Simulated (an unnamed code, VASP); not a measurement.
# Al in VASP and in the unnamed code

File POSCAR:

```
Al
1.0
    2.7217600000      0.0000000000      0.0000000000
    0.0000000000      2.7217600000      0.0000000000
    0.0000000000      0.0000000000      2.7217600000
Al
1
Direct
    0.0000000000      0.0000000000      0.0000000000
```

File INCAR.step1:

```
PREC     = Accurate       # precision mode
ENCUT    = 440            # plane-wave cutoff, eV
EDIFF    = 1E-5           # SCF threshold, eV
ISMEAR   = -1             # smearing method
SIGMA    = 0.05           # smearing width, eV
LREAL    = F              # projectors in reciprocal space
LASPH    = T              # aspherical terms in the spheres
NELM     = 120            # most SCF steps
ALGO     = Normal         # electronic algorithm
ISIF     = 2              # what is computed and relaxed
LWAVE    = T              # write WAVECAR
LCHARG   = F              # write CHGCAR
NBANDS   = 8              # bands
GGA      = PE             # functional
GGA_COMPAT= F
```

Contents of INCAR.step2:

```
PREC     = Accurate       # precision mode
ENCUT    = 440            # plane-wave cutoff, eV
EDIFF    = 1E-6           # SCF threshold, eV
ISMEAR   = -1             # smearing method
SIGMA    = 0.05           # smearing width, eV
LREAL    = F              # projectors in reciprocal space
LASPH    = T              # aspherical terms in the spheres
NELM     = 120            # most SCF steps
ALGO     = Normal         # electronic algorithm
ISIF     = 2              # what is computed and relaxed
LWAVE    = F              # write WAVECAR
LCHARG   = F              # write CHGCAR
METAGGA  = R2SCAN         # meta-GGA
LHFCALC  = T              # exact exchange
AEXX     = 0.25           # exact-exchange fraction
LMIXTAU  = T            
PRECFOCK = Normal       
NBANDS   = 8              # bands
ISTART   = 1            
GGA_COMPAT= F
```

File KPOINTS:

```
Automatic mesh
0
Gamma
  5 5 5
```

input

```
crystal:
  lattice:
    - [2.72176, 0.0, 0.0]
    - [0.0, 2.72176, 0.0]
    - [0.0, 0.0, 2.72176]
  atoms:
    - { symbol: Al, position: [0.0, 0.0, 0.0] }
hamiltonian:
  xc: r2scan0
  pseudopotentials: { kind: paw }
kpoints:
  mp_grid: { grid: [5, 5, 5] }
scf:
  occupations: { method: fermi_dirac, width: 0.05 }
output:
  forces: true
  stress: true
  eigenvalues: true
  write_density: true
  write_potential: true
  elf: true
  volumetric_format: npy
```

Alike in both runs: task single point; functional r2SCAN0; k mesh 5 × 5 × 5; occupations fermi-dirac, width 0.05 eV; no spin polarisation.

|  | VASP | unnamed code |
| --- | --- | --- |
| version | VASP 6.6.1 | unnamed code |
| potentials or method | VASP PAW PBE potentials, release 64 (Al) | unnamed-code PAW |
| plane-wave cutoff (eV) | 440 | 500 |
| valence electrons in the cell | 3 | 3 |

The unnamed code gave:

- gap on the k mesh at the Fermi level (eV): none
- pressure (GPa): -1.6

Question: Estimate VASP's values.

Answer: gap on the k mesh at the Fermi level (eV): none; pressure (GPa): -1.8.

VASP's potentials were made for PBE, not for r2SCAN0. A gap of «none» marks a metal or a gap that the smearing closes. The functional is the same, so the differences come from potentials, cutoffs and numerics.

The k mesh is coarse, so the values compare programs but aren't converged.

Time and hardware:

|  | VASP | unnamed code |
| --- | --- | --- |
| wall time | not given | 32 s |
| run on | 1 core | 2 threads |
| processor | Intel Xeon 8259CL | AMD EPYC 7R13 (Zen 3) |
| GPUs | none | 1 NVIDIA H100 GPU |
| launch command | `mpirun -np 1 vasp_std > vasp.out` | not recorded |

Each time is that of a single run on a shared host, so it is rough. A time includes anything else that the run computed. The unnamed code was a development build. These times show the scale of the cost.
